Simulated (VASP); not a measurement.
# NiO (Fm-3m) in VASP: a series of runs

Runs on NiO. Level: PBEsol+U. Tasks: single point.

Program: VASP 6.6.1. These are calculated values, not measurements. Logs are shortened: lines on timing, memory, paths and dates and some standing lists are left out, and cuts for length are marked.

## 1. The cell of the first run

The structure is cubic, space group Fm-3m (No. 225). The conventional cell has a = 4.183 Å, b = 4.183 Å, c = 4.183 Å, α = 90.00°, β = 90.00°, γ = 90.00°. Ni (site symmetry m-3m) has 6 O at 2.09 Å within 2.8 Å. Within 2.8 Å of O (site symmetry m-3m) lie 6 Ni at 2.09 Å.

## 2. Single point, PBEsol+U

File INCAR:

```
  PREC = Accurate
  ENCUT = 520
  EDIFF = 1E-6
  ISMEAR = 0
  SIGMA = 0.05
  LREAL = F
  LASPH = T
  NELM = 150
  ALGO = Normal
  ISIF = 2
  LWAVE = F
  LCHARG = F
  LMAXMIX = 4
  LDAU = T
  LDAUTYPE = 2
  LDAUL = 2 -1
  LDAUU = 4 0
  LDAUJ = 0 0
  LDAUPRINT = 1
  GGA = PS
  NBANDS = 15
```

File KPOINTS:

```
Automatic mesh
0
Gamma
  8 8 8
```

File POSCAR:

```
NiO
1.0
    0.0000000000      2.0913095100      2.0913095100
    2.0913095100      0.0000000000      2.0913095100
    2.0913095100      2.0913095100      0.0000000000
Ni O
1 1
Direct
    0.0000000000      0.0000000000      0.0000000000
    0.5000000000      0.5000000000      0.5000000000
```

Potentials or basis: VASP PAW PBE potentials, release 64 (Ni, O).

Launch:

```bash
$ cat potpaw_PBE.64/Ni/POTCAR potpaw_PBE.64/O/POTCAR > POTCAR
$ mpirun -np 1 vasp_std > vasp.out
```

OUTCAR:

```text
PREC = Accurate
   ENCUT = 520
   EDIFF = 1E-6
   ISMEAR = 0
   LREAL = F
   LASPH = T
   NELM = 150
   ISIF = 2
   GGA = PS

 ion  position               nearest neighbor table
   1  0.000  0.000  0.000-   2 2.09   2 2.09   2 2.09   2 2.09   2 2.09   2 2.09
   2  0.500  0.500  0.500-   1 2.09   1 2.09   1 2.09   1 2.09   1 2.09   1 2.09

  LATTYP: Found a face centered cubic cell.
 ALAT       =     4.1826190200

  Lattice vectors:

 A1 = (   0.0000000000,   2.0913095100,   2.0913095100)
 A2 = (   2.0913095100,   0.0000000000,   2.0913095100)
 A3 = (   2.0913095100,   2.0913095100,   0.0000000000)

Analysis of symmetry for initial positions (statically):
=====================================================================
 Subroutine PRICEL returns:
 Original cell was already a primitive cell.

 Routine SETGRP: Setting up the symmetry group for a
 face centered cubic supercell.

 Subroutine GETGRP returns: Found 48 space group operations
 (whereof 48 operations were pure point group operations)
 out of a pool of 48 trial point group operations.

The static configuration has the point symmetry O_h .

Analysis of symmetry for dynamics (positions and initial velocities):
=====================================================================
 Subroutine PRICEL returns:
 Original cell was already a primitive cell.

 Routine SETGRP: Setting up the symmetry group for a
 face centered cubic supercell.

 Subroutine GETGRP returns: Found 48 space group operations
 (whereof 48 operations were pure point group operations)
 out of a pool of 48 trial point group operations.

The dynamic configuration has the point symmetry O_h .

 Subroutine INISYM returns: Found 48 space group operations
 (whereof 48 operations are pure point group operations),
 and found     1 'primitive' translations

----------------------------------------------------------------------------------------

                                     Primitive cell

  volume of cell :      18.2930

[... 148 lines left out ...]
 -0.0000  0.0000 -0.0000  0.9679 -0.0000
 -0.0000  0.0000 -0.0000 -0.0000  0.6691

 occupancies and eigenvectors

  o =  0.6691  v =  0.0000 -0.0000  0.9994  0.0000  0.0344  0.0000  0.0000  0.0000  0.0000  0.0000      0.0000  0.0000  0.0000  0.0000  0.0000  0.0000  0.0000  0.0000  0.0000  0.0000
  o =  0.6691  v =  0.0000  0.0000  0.0000  0.0000  0.0000  0.0000 -0.0000  0.9994  0.0000  0.0344      0.0000  0.0000  0.0000  0.0000  0.0000  0.0000  0.0000  0.0000  0.0000  0.0000
  o =  0.6691  v =  0.0000 -0.0000  0.0344 -0.0000 -0.9994  0.0000  0.0000  0.0000  0.0000  0.0000      0.0000  0.0000  0.0000  0.0000  0.0000  0.0000  0.0000  0.0000  0.0000  0.0000
  o =  0.6691  v =  0.0000  0.0000  0.0000  0.0000  0.0000  0.0000 -0.0000  0.0344 -0.0000 -0.9994      0.0000  0.0000  0.0000  0.0000  0.0000  0.0000  0.0000  0.0000  0.0000  0.0000
  o =  0.9679  v =  0.0000  0.0000  0.0000  0.0000  0.0000  0.0000  0.7622 -0.0000  0.6473 -0.0000      0.0000  0.0000  0.0000  0.0000  0.0000  0.0000  0.0000  0.0000  0.0000  0.0000
  o =  0.9679  v =  0.0000  0.7622 -0.0000  0.6473 -0.0000  0.0000  0.0000  0.0000  0.0000  0.0000      0.0000  0.0000  0.0000  0.0000  0.0000  0.0000  0.0000  0.0000  0.0000  0.0000
  o =  0.9679  v =  0.0000  0.0000  0.0000  0.0000  0.0000  0.0000  0.6473  0.0000 -0.7622  0.0000      0.0000  0.0000  0.0000  0.0000  0.0000  0.0000  0.0000  0.0000  0.0000  0.0000
  o =  0.9679  v =  0.0000  0.6473  0.0000 -0.7622  0.0000  0.0000  0.0000  0.0000  0.0000  0.0000      0.0000  0.0000  0.0000  0.0000  0.0000  0.0000  0.0000  0.0000  0.0000  0.0000
  o =  0.9679  v =  0.0000  0.0000  0.0000  0.0000  0.0000  1.0000  0.0000  0.0000  0.0000  0.0000      0.0000  0.0000  0.0000  0.0000  0.0000  0.0000  0.0000  0.0000  0.0000  0.0000
  o =  0.9679  v =  1.0000  0.0000  0.0000  0.0000  0.0000  0.0000  0.0000  0.0000  0.0000  0.0000      0.0000  0.0000  0.0000  0.0000  0.0000  0.0000  0.0000  0.0000  0.0000  0.0000

 number of electron      16.0000005 magnetization

 Free energy of the ion-electron system (eV)
  ---------------------------------------------------
  ext. energy  EPLUGINS =         0.00000000
  ---------------------------------------------------
  free energy    TOTEN  =       -10.07919743 eV

  energy without entropy =      -10.07361148  energy(sigma->0) =      -10.07640445

 E-fermi :   7.3442     XC(G=0): -12.8916

 val. band max:        7.2959798241   @ k =   0.2500   0.1250   0.0000
 cond. band min:       7.3477088503   @ k =  -0.3750   0.3750   0.0000
 fundamental gap:      0.0517290262
 Fermi energy:         7.3442435608

 k-point     1 :       0.0000    0.0000    0.0000
  band No.  band energies     occupation
      1     -12.8352      2.00000
      2       4.3065      2.00000
      3       4.3065      2.00000
      4       4.3065      2.00000
      5       4.3951      2.00000
      6       4.3951      2.00000
      7       4.3951      2.00000
      8       5.6743      2.00000
      9       5.6743      2.00000
     10       9.1723      0.00000
     11      25.2816      0.00000
     12      25.4538      0.00000
     13      25.4539      0.00000
     14      25.4539      0.00000
[... 401 lines left out ...]
      2      -0.0899      2.00000
      3       1.5561      2.00000
      4       2.0262      2.00000
      5       5.0982      2.00000
      6       5.1219      2.00000
      7       5.5498      2.00000
      8       7.3774      0.34903
      9       8.0484      0.00000
     10      15.3457      0.00000
     11      16.9331      0.00000
     12      19.1565      0.00000
     13      22.3211      0.00000
     14      28.9845      0.00000
     15      30.0346      0.00000

 [... further k-points ...]
[... 5 lines left out ...]
  --------------------------------------------------------------------------------------
  -------------------------------------------------------------------------------------
  Total       -2.0910556     -2.0910556     -2.0910556     -0.0000000      0.0000000      0.0000000
  in kB     -183.1433823   -183.1433823   -183.1433823     -0.0000000      0.0000000      0.0000000
  external PRESSURE =    -183.1433823 kB  Pullay stress =       0.0000000 kB

 VOLUME and BASIS-vectors are now :
 -----------------------------------------------------------------------------
  energy-cutoff  :      520.00
  volume of cell :       18.29
      direct lattice vectors                 reciprocal lattice vectors
     0.000000000  2.091309510  2.091309510    -0.239084649  0.239084649  0.239084649
     2.091309510  0.000000000  2.091309510     0.239084649 -0.239084649  0.239084649
     2.091309510  2.091309510  0.000000000     0.239084649  0.239084649 -0.239084649

 POSITION                                       TOTAL-FORCE (eV/Angst)
 -----------------------------------------------------------------------------------
      0.00000      0.00000      0.00000         0.000000      0.000000      0.000000
      2.09131      2.09131      2.09131         0.000000      0.000000      0.000000
 -----------------------------------------------------------------------------------
    total drift:                                0.000000     -0.000000     -0.000000

  FREE ENERGIE OF THE ION-ELECTRON SYSTEM (eV)
  ---------------------------------------------------
  free  energy   TOTEN  =       -10.0791974276 eV

  energy  without entropy=      -10.0736114794  energy(sigma->0) =      -10.07640445
```

It took 3.6 s on 1 thread of Intel Xeon 6975P-C (Granite Rapids), shared host; peak memory 0.13 GiB.

Results:

- Free energy: -10.0792 eV
- Pressure: -18.3 GPa
- Band gap on the k mesh: zero (band 8 reaches 8.58 eV, above the bottom of band 9 at 5.67 eV)

Eigenvalues of the final occupation matrices:
```
    site  spin  trace               eigenvalues
site 1 d     1   4.24  0.67 0.67 0.97 0.97 0.97
site 1 d     2   4.24  0.67 0.67 0.97 0.97 0.97
```

Caveat: the PAW data sets were made with another functional, which shifts forces and pressure a little; the run has no spin polarisation; U without spin polarisation on a metal has little footing. Spin polarisation is off, so any magnetic state and its effect on volume and gap are missing.

## 3. Single point, PBEsol+U

Edit INCAR of step 2 so:

```diff
@@ -1,3 +1,3 @@
   PREC = Accurate
-  ENCUT = 520
+  ENCUT = 600
   EDIFF = 1E-6
@@ -7,3 +7,3 @@
   LASPH = T
-  NELM = 150
+  NELM = 200
   ALGO = Normal
@@ -20,2 +20,3 @@
   GGA = PS
-  NBANDS = 15
+  NBANDS = 19
+  GGA_COMPAT = F
```

KPOINTS is that of step 2.

POSCAR is that of step 2.

Potentials or basis: VASP PAW PBE potentials, release 64 (Ni_sv_GW, O).

Launch:

```bash
$ cat potpaw_PBE.64/Ni_sv_GW/POTCAR potpaw_PBE.64/O/POTCAR > POTCAR
$ mpirun -np 1 vasp_std > vasp.out
```

OUTCAR:

```text
PREC = Accurate
   ENCUT = 600
   EDIFF = 1E-6
   ISMEAR = 0
   LREAL = F
   LASPH = T
   NELM = 200
   ISIF = 2
   GGA = PS

 ion  position               nearest neighbor table
   1  0.000  0.000  0.000-   2 2.09   2 2.09   2 2.09   2 2.09   2 2.09   2 2.09
   2  0.500  0.500  0.500-   1 2.09   1 2.09   1 2.09   1 2.09   1 2.09   1 2.09

  LATTYP: Found a face centered cubic cell.
 ALAT       =     4.1826190200

  Lattice vectors:

 A1 = (   0.0000000000,   2.0913095100,   2.0913095100)
 A2 = (   2.0913095100,   0.0000000000,   2.0913095100)
 A3 = (   2.0913095100,   2.0913095100,   0.0000000000)

Analysis of symmetry for initial positions (statically):
=====================================================================
 Subroutine PRICEL returns:
 Original cell was already a primitive cell.

 Routine SETGRP: Setting up the symmetry group for a
 face centered cubic supercell.

 Subroutine GETGRP returns: Found 48 space group operations
 (whereof 48 operations were pure point group operations)
 out of a pool of 48 trial point group operations.

[... 189 lines left out ...]
 number of electron      24.0000013 magnetization

 Free energy of the ion-electron system (eV)
  ---------------------------------------------------
  ext. energy  EPLUGINS =         0.00000000
  ---------------------------------------------------
  free energy    TOTEN  =       -10.36812449 eV

  energy without entropy =      -10.36311735  energy(sigma->0) =      -10.36562092

 E-fermi :   6.7532     XC(G=0): -13.2629

 val. band max:        6.6836957978   @ k =   0.3750   0.2500   0.0000
 cond. band min:       6.7581363254   @ k =  -0.3750   0.3750   0.0000
 fundamental gap:      0.0744405276
 Fermi energy:         6.7532042507

 k-point     1 :       0.0000    0.0000    0.0000
  band No.  band energies     occupation
      1     -95.5224      2.00000
      2     -56.0956      2.00000
      3     -56.0956      2.00000
      4     -56.0956      2.00000
      5     -13.6759      2.00000
      6       3.5724      2.00000
[... 505 lines left out ...]
      6      -0.8839      2.00000
[... 11 lines left out ...]
     18      28.4904      0.00000
     19      29.5373      0.00000

 [... further k-points ...]
[... 5 lines left out ...]
  --------------------------------------------------------------------------------------
  -------------------------------------------------------------------------------------
  Total       -1.7730545     -1.7730545     -1.7730545      0.0000000      0.0000000      0.0000000
  in kB     -155.2915211   -155.2915211   -155.2915211      0.0000000      0.0000000      0.0000000
  external PRESSURE =    -155.2915211 kB  Pullay stress =       0.0000000 kB

 VOLUME and BASIS-vectors are now :
 -----------------------------------------------------------------------------
  energy-cutoff  :      600.00
  volume of cell :       18.29
      direct lattice vectors                 reciprocal lattice vectors
     0.000000000  2.091309510  2.091309510    -0.239084649  0.239084649  0.239084649
     2.091309510  0.000000000  2.091309510     0.239084649 -0.239084649  0.239084649
     2.091309510  2.091309510  0.000000000     0.239084649  0.239084649 -0.239084649

 POSITION                                       TOTAL-FORCE (eV/Angst)
 -----------------------------------------------------------------------------------
      0.00000      0.00000      0.00000         0.000000      0.000000     -0.000000
      2.09131      2.09131      2.09131         0.000000     -0.000000      0.000000
 -----------------------------------------------------------------------------------
    total drift:                                0.000000     -0.000000     -0.000000

  FREE ENERGIE OF THE ION-ELECTRON SYSTEM (eV)
  ---------------------------------------------------
  free  energy   TOTEN  =       -10.3681244897 eV

  energy  without entropy=      -10.3631173458  energy(sigma->0) =      -10.36562092
```

OSZICAR:

```text
N       E                     dE             d eps       ncg     rms          rms(c)
DAV:   1     0.231854276136E+03    0.23185E+03   -0.14945E+04  1617   0.458E+03
DAV:   2    -0.126651597887E+01   -0.23312E+03   -0.22536E+03  1721   0.990E+02
DAV:   3    -0.137097103155E+02   -0.12443E+02   -0.12284E+02  1745   0.284E+02
DAV:   4    -0.139550794295E+02   -0.24537E+00   -0.24513E+00  1716   0.246E+01
DAV:   5    -0.139607142288E+02   -0.56348E-02   -0.56345E-02  1558   0.271E+00    0.150E+01
DAV:   6    -0.138971035564E+02    0.63611E-01   -0.41459E+01  1836   0.368E+02    0.180E+01
DAV:   7    -0.104393766720E+02    0.34577E+01   -0.22683E+01  1580   0.340E+02    0.389E+00
DAV:   8    -0.103544766086E+02    0.84900E-01   -0.83531E-01  1900   0.354E+01    0.122E+00
DAV:   9    -0.103669291199E+02   -0.12453E-01   -0.53049E-02  1916   0.106E+01    0.371E-01
DAV:  10    -0.103684178014E+02   -0.14887E-02   -0.60571E-03  1964   0.495E+00    0.161E-01
DAV:  11    -0.103682399730E+02    0.17783E-03   -0.23596E-04  1862   0.724E-01    0.114E-01
DAV:  12    -0.103681364227E+02    0.10355E-03   -0.62531E-04  1883   0.124E+00    0.302E-02
DAV:  13    -0.103681264279E+02    0.99948E-05   -0.31587E-05  1678   0.112E-01    0.136E-02
DAV:  14    -0.103681249351E+02    0.14927E-05   -0.44208E-06  1414   0.131E-01    0.708E-03
DAV:  15    -0.103681244897E+02    0.44548E-06   -0.75413E-07   770   0.543E-02
   1 F= -.10368124E+02 E0= -.10365621E+02  d E =-.500714E-02
```

Run time: 18 s. Hardware: 1 thread of Intel Xeon Platinum 8488C (Sapphire Rapids), shared host; peak memory 0.15 GiB.

What came out:

```
Free energy            : -10.3681 eV
Pressure               : -15.5 GPa
Band gap on the k mesh : zero (band 12 reaches 7.97 eV, above the bottom of band 13 at 5.13 eV)
```

Eigenvalues of the final occupation matrices:
```
    site  spin  trace               eigenvalues
site 1 d     1   3.96  0.60 0.60 0.92 0.92 0.92
site 1 d     2   3.96  0.60 0.60 0.92 0.92 0.92
```

Caveat: the PAW data sets were made with another functional, which shifts forces and pressure a little; the run has no spin polarisation; U without spin polarisation on a metal has little footing.
